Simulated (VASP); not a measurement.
# BaTiO3 in VASP: a series of runs

The runs below take BaTiO3 through single point, relaxation of cell and atoms, with PBE.

Program: VASP 6.6.1. These are calculated values, not measurements. Logs are shortened: lines on timing, memory, paths and dates and some standing lists are left out, and cuts for length are marked.

### 1 The cell of the first run

The typed cell holds 5 atoms: a = 3.842 Å, b = 3.842 Å, c = 3.842 Å, α = 90.00°, β = 90.00°, γ = 90.00°.

### 2 Single point, PBE

Input file INCAR:

```
ALGO     = Normal         # electronic algorithm
EDIFF    = 1E-6           # SCF threshold, eV
ENCUT    = 600            # plane-wave cutoff, eV
GGA      = PE             # functional
GGA_COMPAT= F            
ISIF     = 2              # what is computed and relaxed
ISMEAR   = 0              # smearing method
LASPH    = T              # aspherical terms in the spheres
LCHARG   = F              # write CHGCAR
LREAL    = F              # projectors in reciprocal space
LWAVE    = F              # write WAVECAR
NBANDS   = 28             # bands
NELM     = 120            # most SCF steps
PREC     = Accurate       # precision mode
SIGMA    = 0.01           # smearing width, eV
```

Input file KPOINTS:

```
k-points
0
Gamma
  5 5 5
```

Input file POSCAR:

```
BaTiO3
1.0
    3.8415135426      0.0000000000      0.0000000000
    0.0000000000      3.8415135426      0.0000000000
    0.0000000000      0.0000000000      3.8415221402
Ba Ti O
1 1 3
Direct
    0.0000000000      0.0000000000      0.0086059846
    0.5000000000      0.5000000000      0.5086355418
    0.5000000000      0.5000000000      0.0085897828
    0.5000000000      0.0000000000      0.5085843454
    0.0000000000      0.5000000000      0.5085843454
```

Potentials or basis: VASP PAW PBE potentials, release 64 (Ba_sv, Ti_sv, O).

The run is started by

```
> cat potpaw_PBE.64/Ba_sv/POTCAR potpaw_PBE.64/Ti_sv/POTCAR potpaw_PBE.64/O/POTCAR > POTCAR
> mpirun -np 1 vasp_std > vasp.out
```

OUTCAR:

```text
EDIFF = 1E-6
   ENCUT = 600
   GGA = PE
   ISIF = 2
   ISMEAR = 0
   LASPH = T
   LREAL = F
   NELM = 120
   PREC = Accurate

 ion  position               nearest neighbor table
   1  0.000  0.000  0.009-   4 2.72   5 2.72   5 2.72   4 2.72   3 2.72   3 2.72   3 2.72   3 2.72
                             4 2.72   5 2.72   4 2.72   5 2.72   2 3.33   2 3.33   2 3.33   2 3.33
   2  0.500  0.500  0.509-   3 1.92   4 1.92   5 1.92   4 1.92   5 1.92   3 1.92   1 3.33   1 3.33
                             1 3.33   1 3.33   1 3.33   1 3.33   1 3.33   1 3.33
   3  0.500  0.500  0.009-   2 1.92   2 1.92   1 2.72   1 2.72   1 2.72   1 2.72
   4  0.500  0.000  0.509-   2 1.92   2 1.92   1 2.72   1 2.72   1 2.72   1 2.72
   5  0.000  0.500  0.509-   2 1.92   2 1.92   1 2.72   1 2.72   1 2.72   1 2.72

  LATTYP: Found a simple cubic cell.
 ALAT       =     3.8415135426

  Lattice vectors:

 A1 = (   3.8415135426,   0.0000000000,   0.0000000000)
 A2 = (   0.0000000000,   3.8415135426,   0.0000000000)
 A3 = (   0.0000000000,   0.0000000000,   3.8415221402)

Analysis of symmetry for initial positions (statically):
=====================================================================
 Subroutine PRICEL returns:
 Original cell was already a primitive cell.

 Routine SETGRP: Setting up the symmetry group for a
 simple cubic supercell.

 Subroutine GETGRP returns: Found  8 space group operations
 (whereof  8 operations were pure point group operations)
 out of a pool of 48 trial point group operations.

The static configuration has the point symmetry C_4v.

Analysis of symmetry for dynamics (positions and initial velocities):
=====================================================================
 Subroutine PRICEL returns:
 Original cell was already a primitive cell.

 Routine SETGRP: Setting up the symmetry group for a
 simple cubic supercell.

 Subroutine GETGRP returns: Found  8 space group operations
 (whereof  8 operations were pure point group operations)
 out of a pool of 48 trial point group operations.

The dynamic configuration has the point symmetry C_4v.

 Subroutine INISYM returns: Found  8 space group operations
 (whereof  8 operations are pure point group operations),
 and found     1 'primitive' translations

----------------------------------------------------------------------------------------

                                     Primitive cell

  volume of cell :      56.6902

  direct lattice vectors                    reciprocal lattice vectors
     3.841513543  0.000000000  0.000000000     0.260314063  0.000000000  0.000000000
     0.000000000  3.841513543  0.000000000     0.000000000  0.260314063  0.000000000
     0.000000000  0.000000000  3.841522140     0.000000000  0.000000000  0.260313481

  length of vectors
     3.841513543  3.841513543  3.841522140     0.260314063  0.260314063  0.260313481

  position of ions in fractional coordinates (direct lattice)
     0.000000000  0.000000000  0.008605985
     0.500000000  0.500000000  0.508635542
     0.500000000  0.500000000  0.008589783
     0.500000000  0.000000000  0.508584345
     0.000000000  0.500000000  0.508584345

  ion indices of the primitive-cell ions
   primitive index   ion index
                 1           1
                 2           2
                 3           3
                 4           4
                 5           5

----------------------------------------------------------------------------------------

 KPOINTS: k-points

Automatic generation of k-mesh.
 Grid dimensions read from file:
 generate k-points for:    5    5    5

 Generating k-lattice:

  Cartesian coordinates                     Fractional coordinates (reciprocal lattice)
     0.052062813  0.000000000  0.000000000     0.200000000  0.000000000  0.000000000
     0.000000000  0.052062813  0.000000000     0.000000000  0.200000000  0.000000000
     0.000000000  0.000000000  0.052062696     0.000000000  0.000000000  0.200000000

  Length of vectors
     0.052062813  0.052062813  0.052062696

  Shift w.r.t. Gamma in fractional coordinates (k-lattice)
     0.000000000  0.000000000  0.000000000

 Subroutine IBZKPT returns following result:
 ===========================================

 Found     18 irreducible k-points:

 Following reciprocal coordinates:
            Coordinates               Weight
  0.000000  0.000000  0.000000      1.000000
  0.200000  0.000000  0.000000      4.000000
  0.000000  0.000000  0.200000      2.000000
  0.400000  0.000000  0.000000      4.000000
  0.000000  0.000000  0.400000      2.000000
  0.200000  0.200000  0.000000      4.000000
[... 10 lines left out ...]
  0.200000  0.400000  0.400000     16.000000
  0.400000  0.400000  0.400000      8.000000
   k-points           NKPTS =     18   k-points in BZ     NKDIM =     18   number of bands    NBANDS=     28
   number of dos      NEDOS =    301   number of ions     NIONS =      5
   total plane-waves  NPLWV =  32768
   dimension x,y,z NGX =    32 NGY =   32 NGZ =   32
   dimension x,y,z NGXF=    64 NGYF=   64 NGZF=   64
   ions per type =               1   1   3
   NGX,Y,Z   is equivalent  to a cutoff of  13.85, 13.85, 13.85 a.u.
   NGXF,Y,Z  is equivalent  to a cutoff of  27.70, 27.70, 27.70 a.u.
 SYSTEM =  unknown system
   PREC   = accura    normal or accurate (medium, high low for compatibility)
   ISTART =      0    job   : 0-new  1-cont  2-samecut
   ICHARG =      2    charge: 1-file 2-atom 10-const
   ISPIN  =      1    spin polarized calculation?
   LNONCOLLINEAR =      F non collinear calculations
   LSORBIT =      F    spin-orbit coupling
   LASPH  =      T    aspherical Exc in radial PAW
   ENCUT  =  600.0 eV  44.10 Ry    6.64 a.u.   7.67  7.67  7.67*2*pi/ulx,y,z
   NELM   =    120;   NELMIN=  2; NELMDL= -5     # of ELM steps
   EDIFF  = 0.1E-05   stopping-criterion for ELM
   LREAL  =      F    real-space projection
   EDIFFG = 0.1E-04   stopping-criterion for IOM
   NSW    =      0    number of steps for IOM
   IBRION =     -1    ionic relax: 0-MD 1-quasi-New 2-CG
   NFREE  =      0    steps in history (QN), initial steepest desc. (CG)
   ISIF   =      2    stress and relaxation
   ISYM   =      2    0-nonsym 1-usesym 2-fastsym
   POTIM  = 0.5000    time-step for ionic-motion
   TEBEG  =    0.0;   TEEND  =   0.0 temperature during run
   PSTRESS=    0.0 pullay stress
   NELECT =      40.0000    total number of electrons
   NUPDOWN=      -1.0000    fix difference up-down
   EMIN   =  10.00;   EMAX   =-10.00  energy-range for DOS
   EFERMI =   0.00;   METHOD = LEGACY
   ISMEAR =     0;   SIGMA  =   0.01  broadening in eV -4-tet -1-fermi 0-gaus
   EFERMI_NEDOS =   21; number of points for ismear=-14 and -15
   IALGO  =     38    algorithm
   IMIX   =      4    mixing-type and parameters
     AMIX     =   0.40;   BMIX     =  1.00
     AMIX_MAG =   1.60;   BMIX_MAG =  1.00
  volume/ion in A,a.u.               =      11.34        76.51
  Fermi-wavevector in a.u.,A,eV,Ry     =   1.457445  2.754171 28.900755  2.124146
  Thomas-Fermi vector in A             =   2.574246
   LORBIT       =      0    0 simple, 1 ext, 2 COOP (PROOUT), +10 PAW based schemes
   GGA     = PE    functional components
   LHFCALC =     F    Hartree Fock is set to
   AEXX    =    0.0000 exact exchange contribution
   IVDW    =     0    specifies the selected vdW correction
   LEPSILON=     F    determine dielectric tensor
   LRPA    =     F    only Hartree local field effects (RPA)
 non-spin polarized calculation
 Gauss-broadening in eV      SIGMA  =   0.01
  energy-cutoff  :      600.00
  volume of cell :       56.69
 maximum number of plane-waves:      1908
 NGX is ok and might be reduce to    32

 number of electron      40.0000003 magnetization

 Free energy of the ion-electron system (eV)
  ---------------------------------------------------
  ext. energy  EPLUGINS =         0.00000000
  ---------------------------------------------------
  free energy    TOTEN  =       -39.18171633 eV

  energy without entropy =      -39.18171633  energy(sigma->0) =      -39.18171633

 E-fermi :   4.9390     XC(G=0): -11.9222

 val. band max:        4.8385145800   @ k =   0.0000   0.0000   0.0000
 cond. band min:       6.8159236791   @ k =   0.0000   0.0000   0.0000
 fundamental gap:      1.9774090991
 Fermi energy:         4.9389994694

 k-point     1 :       0.0000    0.0000    0.0000
  band No.  band energies     occupation
      1     -51.2660      2.00000
      2     -27.5581      2.00000
      3     -27.5581      2.00000
      4     -27.5581      2.00000
      5     -19.7565      2.00000
      6     -12.2957      2.00000
[... 20 lines left out ...]
     27      10.0677      0.00000
     28      13.6959      0.00000

 k-point     2 :       0.2000    0.0000    0.0000
  band No.  band energies     occupation
      1     -51.2652      2.00000
      2     -27.5922      2.00000
      3     -27.5567      2.00000
      4     -27.5567      2.00000
      5     -19.6781      2.00000
      6     -12.4265      2.00000
[... 20 lines left out ...]
     27      10.9792      0.00000
     28      13.8999      0.00000

 k-point     3 :       0.0000    0.0000    0.2000
  band No.  band energies     occupation
      1     -51.2652      2.00000
      2     -27.5922      2.00000
      3     -27.5567      2.00000
      4     -27.5567      2.00000
      5     -19.6781      2.00000
      6     -12.4266      2.00000
[... 20 lines left out ...]
     27      10.9792      0.00000
     28      13.8999      0.00000

 k-point     4 :       0.4000    0.0000    0.0000
  band No.  band energies     occupation
      1     -51.2641      2.00000
      2     -27.6466      2.00000
      3     -27.5545      2.00000
      4     -27.5544      2.00000
      5     -19.5451      2.00000
      6     -12.7666      2.00000
[... 392 lines left out ...]
     27      13.8746      0.00000
     28      14.1693      0.00000

 k-point    17 :       0.2000    0.4000    0.4000
  band No.  band energies     occupation
      1     -51.2615      2.00000
      2     -27.6382      2.00000
      3     -27.6376      2.00000
      4     -27.5833      2.00000
      5     -19.3770      2.00000
      6     -11.9665      2.00000
[... 20 lines left out ...]
     27      13.8746      0.00000
     28      14.1693      0.00000

 k-point    18 :       0.4000    0.4000    0.4000
  band No.  band energies     occupation
      1     -51.2603      2.00000
      2     -27.6353      2.00000
      3     -27.6347      2.00000
      4     -27.6347      2.00000
      5     -19.3098      2.00000
      6     -11.5290      2.00000
[... 20 lines left out ...]
     27      13.6107      0.00000
     28      13.6107      0.00000

------------------------ aborting loop because EDIFF is reached ----------------------------------------

  FORCE on cell =-STRESS in cart. coord.  units (eV):
  Direction    XX          YY          ZZ          XY          YZ          ZX
  --------------------------------------------------------------------------------------
  -------------------------------------------------------------------------------------
  Total       11.5530846     11.5530846     11.5539177      0.0000000      0.0000000      0.0000000
  in kB      326.5129865    326.5129865    326.5365311      0.0000000      0.0000000      0.0000000
  external PRESSURE =     326.5208347 kB  Pullay stress =       0.0000000 kB

 VOLUME and BASIS-vectors are now :
 -----------------------------------------------------------------------------
  energy-cutoff  :      600.00
  volume of cell :       56.69
      direct lattice vectors                 reciprocal lattice vectors
     3.841513543  0.000000000  0.000000000     0.260314063  0.000000000  0.000000000
     0.000000000  3.841513543  0.000000000     0.000000000  0.260314063  0.000000000
     0.000000000  0.000000000  3.841522140     0.000000000  0.000000000  0.260313481

 POSITION                                       TOTAL-FORCE (eV/Angst)
 -----------------------------------------------------------------------------------
      0.00000      0.00000      0.03306        -0.000000     -0.000000      0.000040
      1.92076      1.92076      1.95393        -0.000000     -0.000000     -0.000402
      1.92076      1.92076      0.03300         0.000000      0.000000      0.000178
      1.92076      0.00000      1.95374        -0.000000     -0.000000      0.000092
      0.00000      1.92076      1.95374        -0.000000     -0.000000      0.000092
 -----------------------------------------------------------------------------------
    total drift:                                0.000000     -0.000000      0.000016

  FREE ENERGIE OF THE ION-ELECTRON SYSTEM (eV)
  ---------------------------------------------------
  free  energy   TOTEN  =       -39.1817163272 eV

  energy  without entropy=      -39.1817163272  energy(sigma->0) =      -39.18171633
```

Run time: 50 s. Hardware: 1 thread of Intel Xeon 8481C, shared host; peak memory 0.19 GiB.

Results:

- Free energy: -39.1817 eV
- Pressure: 32.7 GPa
- Band gap on the k mesh: 1.98 eV

Caveat: the cell stands under pressure; spin-orbit coupling is left out, which moves the levels of the heavy elements.

### 3 Relaxation of cell and atoms, PBE, target pressure 30 GPa, at which the enthalpy is minimised

This run uses another cell than the first one, of 12.86 Å³/atom.

Input file INCAR:

```
PREC = Accurate
ENCUT = 600
EDIFF = 1E-7
ISMEAR = 0
SIGMA = 0.01
LREAL = F
LASPH = T
NELM = 120
ALGO = Normal
ISIF = 3
LWAVE = F
LCHARG = F
GGA = PE
IBRION = 2
NSW = 100
EDIFFG = -0.03
PSTRESS = 300.0
GGA_COMPAT = F
NELMIN = 4
```

Input file KPOINTS:

```
Automatic mesh
0
Gamma
  5 5 5
```

Input file POSCAR:

```
BaTiO3
1.0
    3.9998000000      0.0000000000      0.0000000000
    0.0000000000      3.9998000000      0.0000000000
    0.0000000000      0.0000000000      4.0180000000
Ba Ti O
1 1 3
Direct
    0.0000000000      0.0000000000      0.0000000000
    0.5000000000      0.5000000000      0.4900000000
    0.5000000000      0.5000000000      0.0190000000
    0.5000000000      0.0000000000      0.5170000000
    0.0000000000      0.5000000000      0.5170000000
```

Potentials or basis: VASP PAW PBE potentials, release 64 (Ba_sv, Ti_sv, O).

The run is started by

```
> cat potpaw_PBE.64/Ba_sv/POTCAR potpaw_PBE.64/Ti_sv/POTCAR potpaw_PBE.64/O/POTCAR > POTCAR
> mpirun -np 1 vasp_std > vasp.out
```

Run time: 5.1 min. Hardware: 1 thread of Intel Xeon (Emerald Rapids), shared host; peak memory 0.23 GiB.

It converged, with:

```yaml
Free_energy: -39.2980 eV
Relaxed_volume: 11.44 Å³/atom
Relaxed_cell: a = 3.853 Å, b = 3.853 Å, c = 3.852 Å, α = 90.00°, β = 90.00°, γ = 90.00°
Space_group_after_relaxing_to_0.1_Å: Pm-3m (No. 221)
Energy_change_on_relaxing_the_run_minimises_the_enthalpy: +137.9 meV/atom
Ionic_steps: 16
Pressure_after_relaxing: 30.0 GPa
Largest_force_after_relaxing: 0.012 eV/Å
Band_gap_on_the_k_mesh: 1.98 eV
```

Forces in eV/Å, atoms in the order of the input:
```
Ba   0.000  0.000  0.012
Ti   0.000  0.000  0.010
O    0.000  0.000 -0.005
O    0.000  0.000 -0.008
O    0.000  0.000 -0.008
```

Stress tensor (GPa, compression positive):
```
29.96  0.00  0.00
 0.00 29.96  0.00
 0.00  0.00 30.04
```

The path:
| step | energy change (eV) | largest force (eV/Å) | pressure (GPa) | volume (Å³) |
| --- | --- | --- | --- | --- |
| 1 | 0.0000 | 0.2832 | 4.04 | 64.28 |
| 2 | 5.1401 | 3.1805 | 118.03 | 46.79 |
| 3 | 0.5989 | 0.5277 | 27.88 | 57.83 |
| 4 | 0.6577 | 0.5802 | 29.45 | 57.50 |
| 5 | 0.6820 | 0.6014 | 30.13 | 57.37 |
| 6 | 0.7044 | 0.1661 | 30.40 | 57.17 |
| 7 | 0.7115 | 0.1628 | 30.51 | 57.13 |
| 8 | 0.6649 | 0.1132 | 29.29 | 57.35 |
| 9 | 0.6421 | 0.0973 | 28.66 | 57.46 |
| 10 | 0.7065 | 0.1029 | 30.38 | 57.11 |
| 11 | 0.6987 | 0.1021 | 30.19 | 57.15 |
| 12 | 0.6987 | 0.0792 | 30.23 | 57.14 |
| 13 | 0.7000 | 0.0460 | 30.26 | 57.13 |
| 14 | 0.6768 | 0.0268 | 29.61 | 57.26 |
| 15 | 0.6815 | 0.0296 | 29.75 | 57.23 |
| 16 | 0.6897 | 0.0117 | 29.99 | 57.19 |

Final structure:
```
Ba Ti O
1.0
     3.85288    0.00000    0.00000
     0.00000    3.85288    0.00000
     0.00000    0.00000    3.85238
Ba Ti O
1 1 3
Direct
  0.00000 0.00000 0.00812
  0.50000 0.50000 0.50739
  0.50000 0.50000 0.00903
  0.50000 0.00000 0.50923
  0.00000 0.50000 0.50923
```

Levels at points of the mesh, in eV from the valence-band top:
```tsv
k point	band 18	band 19	band 20	band 21	band 22	band 23
(0.00, 0.00, 0.00)	0.00	0.00	0.00	1.98	1.98	1.98
```

Caveat: the cell is relaxed towards a set pressure, so the run minimises the enthalpy, not the energy; spin-orbit coupling is left out, which moves the levels of the heavy elements. A k mesh can miss the band edges.
